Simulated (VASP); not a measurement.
# Pb (P6_3/mmc) in VASP: relaxation of cell and atoms with PBEsol

Aim: the relaxation of cell and atoms of Pb with PBEsol.

All numbers are computed with VASP 6.6.1; they aren't measurements. Logs are shortened: lines on timing, memory, paths and dates and some standing lists are left out, and cuts for length are marked.

### 1 The cell of the first run

It takes space group P6_3/mmc (No. 194, hexagonal). The conventional cell has a = 3.463 Å, b = 3.463 Å, c = 5.699 Å, α = 90.00°, β = 90.00°, γ = 120.00°. Pb (site symmetry -6m2) has 12 Pb at 3.46 to 3.48 Å within 4.6 Å.

### 2 Relaxation of cell and atoms, PBEsol

INCAR

```
SYSTEM = Pb
  PREC = Accurate
  ENCUT = 600
  EDIFF = 1E-6
  ISMEAR = 0
  SIGMA = 0.1
  LREAL = .FALSE.
  LASPH = .TRUE.
  NELM = 100
  ALGO = Fast
  ISIF = 3
  LWAVE = .FALSE.
  LCHARG = .FALSE.
  GGA = PS
  IBRION = 2
  NSW = 80
  EDIFFG = -0.01
```

KPOINTS

```
Automatic mesh
0
G
  12 12 8
  0 0 0
```

POSCAR

```
Pb
1.0
    3.4629392682      0.0000000000      0.0000000000
   -1.7314696341      2.9989933780      0.0000000000
    0.0000000000      0.0000000000      5.6990796430
Pb
2
Direct
    0.3333333333      0.6666666667      0.2500000000
    0.6666666667      0.3333333333      0.7500000000
```

Potentials or basis: VASP PAW PBE potentials, release 64 (Pb_d).

On the command line:

```
$ cat potpaw_PBE.64/Pb_d/POTCAR > POTCAR
$ mpirun -np 1 vasp_std > vasp.out
```

OUTCAR:

```text
SYSTEM = Pb
   PREC = Accurate
   ENCUT = 600
   EDIFF = 1E-6
   ISMEAR = 0
   LREAL = .FALSE.
   LASPH = .TRUE.
   NELM = 100
   ISIF = 3
   GGA = PS
   IBRION = 2
   NSW = 80
   EDIFFG = -0.01

 ion  position               nearest neighbor table
   1  0.333  0.667  0.250-   2 3.48   2 3.48   2 3.48   2 3.48   2 3.48   2 3.48
   2  0.667  0.333  0.750-   1 3.48   1 3.48   1 3.48   1 3.48   1 3.48   1 3.48

  LATTYP: Found a hexagonal cell.
 ALAT       =     3.4629392682
 C/A-ratio  =     1.6457347939

  Lattice vectors:

 A1 = (   3.4629392682,   0.0000000000,   0.0000000000)
 A2 = (  -1.7314696341,   2.9989933780,   0.0000000000)
 A3 = (   0.0000000000,   0.0000000000,   5.6990796430)

Analysis of symmetry for initial positions (statically):
=====================================================================
 Subroutine PRICEL returns:
 Original cell was already a primitive cell.

 Routine SETGRP: Setting up the symmetry group for a
 hexagonal supercell.

 Subroutine GETGRP returns: Found 24 space group operations
 (whereof 12 operations were pure point group operations)
 out of a pool of 24 trial point group operations.

The static configuration has the point symmetry D_3d.
 The point group associated with its full space group is D_6h.

Analysis of symmetry for dynamics (positions and initial velocities):
=====================================================================
 Subroutine PRICEL returns:
 Original cell was already a primitive cell.

 Routine SETGRP: Setting up the symmetry group for a
 hexagonal supercell.

 Subroutine GETGRP returns: Found 24 space group operations
 (whereof 12 operations were pure point group operations)
 out of a pool of 24 trial point group operations.

The dynamic configuration has the point symmetry D_3d.
 The point group associated with its full space group is D_6h.

 Subroutine INISYM returns: Found 24 space group operations
 (whereof 12 operations are pure point group operations),
 and found     1 'primitive' translations

----------------------------------------------------------------------------------------

                                     Primitive cell

  volume of cell :      59.1868

  direct lattice vectors                    reciprocal lattice vectors
     3.462939268  0.000000000  0.000000000     0.288772029  0.166722609  0.000000000
    -1.731469634  2.998993378  0.000000000     0.000000000  0.333445218  0.000000000
     0.000000000  0.000000000  5.699079643     0.000000000  0.000000000  0.175466928

  length of vectors
     3.462939268  3.462939268  5.699079643     0.333445218  0.333445218  0.175466928

  position of ions in fractional coordinates (direct lattice)
     0.333333333  0.666666667  0.250000000
     0.666666667  0.333333333  0.750000000

  ion indices of the primitive-cell ions
   primitive index   ion index
                 1           1
                 2           2

----------------------------------------------------------------------------------------

 KPOINTS: Automatic mesh

Automatic generation of k-mesh.
 Grid dimensions read from file:
 generate k-points for:   12   12    8

 Generating k-lattice:

  Cartesian coordinates                     Fractional coordinates (reciprocal lattice)
     0.024064336  0.013893551  0.000000000     0.083333333  0.000000000  0.000000000
     0.000000000  0.027787101  0.000000000     0.000000000  0.083333333  0.000000000
     0.000000000  0.000000000  0.021933366     0.000000000  0.000000000  0.125000000

  Length of vectors
     0.027787101  0.027787101  0.021933366

  Shift w.r.t. Gamma in fractional coordinates (k-lattice)
     0.000000000  0.000000000  0.000000000

 Subroutine IBZKPT returns following result:
 ===========================================

 Found     95 irreducible k-points:

 Following reciprocal coordinates:
            Coordinates               Weight
  0.000000  0.000000  0.000000      1.000000
  0.083333 -0.000000  0.000000      6.000000
  0.166667 -0.000000  0.000000      6.000000
  0.250000 -0.000000  0.000000      6.000000
  0.333333 -0.000000  0.000000      6.000000
  0.416667 -0.000000  0.000000      6.000000
[... 16 lines left out ...]
  0.250000 -0.000000  0.125000     12.000000
  0.333333 -0.000000  0.125000     12.000000
 [... further k-points ...]
   k-points           NKPTS =     95   k-points in BZ     NKDIM =     95   number of bands    NBANDS=     18
   number of dos      NEDOS =    301   number of ions     NIONS =      2
   total plane-waves  NPLWV =  37632
   dimension x,y,z NGX =    28 NGY =   28 NGZ =   48
   dimension x,y,z NGXF=    56 NGYF=   56 NGZF=   96
   ions per type =               2
   NGX,Y,Z   is equivalent  to a cutoff of  13.44, 13.44, 14.00 a.u.
   NGXF,Y,Z  is equivalent  to a cutoff of  26.88, 26.88, 28.00 a.u.
 SYSTEM =  Pb
   PREC   = accura    normal or accurate (medium, high low for compatibility)
   ISTART =      0    job   : 0-new  1-cont  2-samecut
   ICHARG =      2    charge: 1-file 2-atom 10-const
   ISPIN  =      1    spin polarized calculation?
   LNONCOLLINEAR =      F non collinear calculations
   LSORBIT =      F    spin-orbit coupling
   LASPH  =      T    aspherical Exc in radial PAW
   ENCUT  =  600.0 eV  44.10 Ry    6.64 a.u.   6.92  6.92 11.38*2*pi/ulx,y,z
   NELM   =    100;   NELMIN=  2; NELMDL= -5     # of ELM steps
   EDIFF  = 0.1E-05   stopping-criterion for ELM
   LREAL  =      F    real-space projection
   EDIFFG = -.1E-01   stopping-criterion for IOM
   NSW    =     80    number of steps for IOM
   IBRION =      2    ionic relax: 0-MD 1-quasi-New 2-CG
   NFREE  =      1    steps in history (QN), initial steepest desc. (CG)
   ISIF   =      3    stress and relaxation
   ISYM   =      2    0-nonsym 1-usesym 2-fastsym
   POTIM  = 0.5000    time-step for ionic-motion
   TEBEG  =    0.0;   TEEND  =   0.0 temperature during run
   PSTRESS=    0.0 pullay stress
   NELECT =      28.0000    total number of electrons
   NUPDOWN=      -1.0000    fix difference up-down
   EMIN   =  10.00;   EMAX   =-10.00  energy-range for DOS
   EFERMI =   0.00;   METHOD = LEGACY
   ISMEAR =     0;   SIGMA  =   0.10  broadening in eV -4-tet -1-fermi 0-gaus
   EFERMI_NEDOS =   21; number of points for ismear=-14 and -15
   IALGO  =     68    algorithm
   IMIX   =      4    mixing-type and parameters
     AMIX     =   0.40;   BMIX     =  1.00
     AMIX_MAG =   1.60;   BMIX_MAG =  1.00
  volume/ion in A,a.u.               =      29.59       199.71
  Fermi-wavevector in a.u.,A,eV,Ry     =   1.275614  2.410560 22.139265  1.627190
  Thomas-Fermi vector in A             =   2.408316
   LORBIT       =      0    0 simple, 1 ext, 2 COOP (PROOUT), +10 PAW based schemes
   GGA     = PS    functional components
   LHFCALC =     F    Hartree Fock is set to
   AEXX    =    0.0000 exact exchange contribution
   IVDW    =     0    specifies the selected vdW correction
   LEPSILON=     F    determine dielectric tensor
   LRPA    =     F    only Hartree local field effects (RPA)
 conjugate gradient relaxation of ions
 non-spin polarized calculation
 RMM-DIIS sequential band-by-band and
 Gauss-broadening in eV      SIGMA  =   0.10
  energy-cutoff  :      600.00
  volume of cell :       59.19
 maximum number of plane-waves:      2004
 NGX is ok and might be reduce to    28
   NGX = 13   NGY = 13   NGZ = 23

--------------------------------------- Ionic step        1  -------------------------------------------

 number of electron      28.0000003 magnetization

 Free energy of the ion-electron system (eV)
  ---------------------------------------------------
  ext. energy  EPLUGINS =         0.00000000
  ---------------------------------------------------
  free energy    TOTEN  =        -7.97042328 eV

  energy without entropy =       -7.96129410  energy(sigma->0) =       -7.96585869

------------------------ aborting loop because EDIFF is reached ----------------------------------------

  FORCE on cell =-STRESS in cart. coord.  units (eV):
  Direction    XX          YY          ZZ          XY          YZ          ZX
  --------------------------------------------------------------------------------------
  -------------------------------------------------------------------------------------
  Total        0.1138177      0.1138177      0.4072553     -0.0000000      0.0000000     -0.0000000
  in kB        3.0810254      3.0810254     11.0243307     -0.0000000      0.0000000     -0.0000000
  external PRESSURE =       5.7287938 kB  Pullay stress =       0.0000000 kB
[... 273 lines left out ...]
  energy  without entropy=       -7.9663767931  energy(sigma->0) =       -7.96976381

--------------------------------------- Ionic step        9  -------------------------------------------

 number of electron      28.0000006 magnetization

 Free energy of the ion-electron system (eV)
  ---------------------------------------------------
  ext. energy  EPLUGINS =         0.00000000
  ---------------------------------------------------
  free energy    TOTEN  =        -7.97314831 eV

  energy without entropy =       -7.96629453  energy(sigma->0) =       -7.96972142

 E-fermi :   7.1885     XC(G=0): -10.4044

 val. band max:        7.1516212380   @ k =   0.4167   0.1667   0.0000
 cond. band min:       7.2154596560   @ k =   0.2500  -0.0000   0.0000
 fundamental gap:      0.0638384181
 Fermi energy:         7.1885283252

 k-point     1 :       0.0000    0.0000    0.0000
  band No.  band energies     occupation
      1      -9.7958      2.00000
      2      -9.7745      2.00000
      3      -9.7404      2.00000
      4      -9.7404      2.00000
      5      -9.7202      2.00000
      6      -9.7202      2.00000
[... 10 lines left out ...]
     17      14.8781      0.00000
     18      14.8781      0.00000
[... 466 lines left out ...]
      2      -9.7741      2.00000
      3      -9.7731      2.00000
      4      -9.7019      2.00000
      5      -9.6436      2.00000
      6      -9.6225      2.00000
[... 10 lines left out ...]
     17      11.5210      0.00000
     18      13.2444      0.00000

 [... further k-points ...]

------------------------ aborting loop because EDIFF is reached ----------------------------------------

  FORCE on cell =-STRESS in cart. coord.  units (eV):
  Direction    XX          YY          ZZ          XY          YZ          ZX
  --------------------------------------------------------------------------------------
  -------------------------------------------------------------------------------------
  Total       -0.0151019     -0.0151019     -0.0174669      0.0000000     -0.0000000      0.0000000
  in kB       -0.4041501     -0.4041501     -0.4674403      0.0000000     -0.0000000      0.0000000
  external PRESSURE =      -0.4252468 kB  Pullay stress =       0.0000000 kB
[... 17 lines left out ...]
  FREE ENERGIE OF THE ION-ELECTRON SYSTEM (eV)
  ---------------------------------------------------
  free  energy   TOTEN  =        -7.9731483145 eV

  energy  without entropy=       -7.9662945257  energy(sigma->0) =       -7.96972142

 reached required accuracy - stopping structural energy minimisation
```

Run time: 3.4 min. Hardware: 1 thread of Intel Xeon 6975P-C (Granite Rapids), shared host; peak memory 0.27 GiB.

What came out:

| Property | Result |
| --- | --- |
| Free energy | -7.9731 eV |
| Relaxed volume | 29.93 Å³/atom |
| Relaxed cell | a = 3.458 Å, b = 3.458 Å, c = 5.782 Å, α = 90.00°, β = 90.00°, γ = 120.00° |
| Space group after relaxing (to 0.05 Å) | P6_3/mmc (No. 194) |
| Energy gained by relaxing | 1.4 meV/atom |
| Ionic steps | 9 |
| Pressure after relaxing | 0.0 GPa |
| Band gap on the k mesh | zero (band 14 reaches 13.21 eV, above the bottom of band 15 at 5.18 eV) |

Step by step:
| step | energy change (eV) | largest force (eV/Å) | pressure (GPa) | volume (Å³) |
| --- | --- | --- | --- | --- |
| 1 | 0.0000 | 0.0000 | 0.57 | 59.19 |
| 2 | -0.0019 | 0.0000 | -0.26 | 60.10 |
| 3 | -0.0019 | 0.0000 | -0.12 | 59.97 |
| 4 | -0.0019 | 0.0000 | -0.18 | 60.00 |
| 5 | -0.0026 | 0.0000 | -0.10 | 59.92 |
| 6 | -0.0027 | 0.0000 | -0.09 | 59.89 |
| 7 | -0.0027 | 0.0000 | -0.04 | 59.84 |
| 8 | -0.0027 | 0.0000 | -0.03 | 59.86 |
| 9 | -0.0027 | 0.0000 | -0.04 | 59.87 |

Final structure:
```
Pb
1.0
     3.45767    0.00000    0.00000
    -1.72883    2.99443    0.00000
     0.00000    0.00000    5.78233
Pb
2
Direct
  0.33333 0.66667 0.25000
  0.66667 0.33333 0.75000
```

Levels at points of the mesh, in eV from the Fermi level:
```csv
k point,band 10,band 11,band 12,band 13,band 14,band 15,band 16,band 17,band 18
"(0.00, 0.00, 0.00)",-16.68,-11.80,-8.30,-4.28,5.96,5.96,7.24,7.69,7.69
"(0.50, 0.00, 0.00)",-16.63,-8.21,-7.05,-3.01,-1.64,-0.46,1.76,2.30,5.69
"(0.00, 0.00, 0.50)",-16.74,-10.63,-10.63,0.54,0.54,6.78,6.78,6.78,6.78
"(0.50, 0.00, 0.50)",-16.64,-7.45,-7.45,-3.70,-3.70,3.46,3.46,3.62,3.62
```

Caveat: the PAW data sets were made with another functional, which shifts forces and pressure a little; spin-orbit coupling is left out, which moves the levels of the heavy elements.
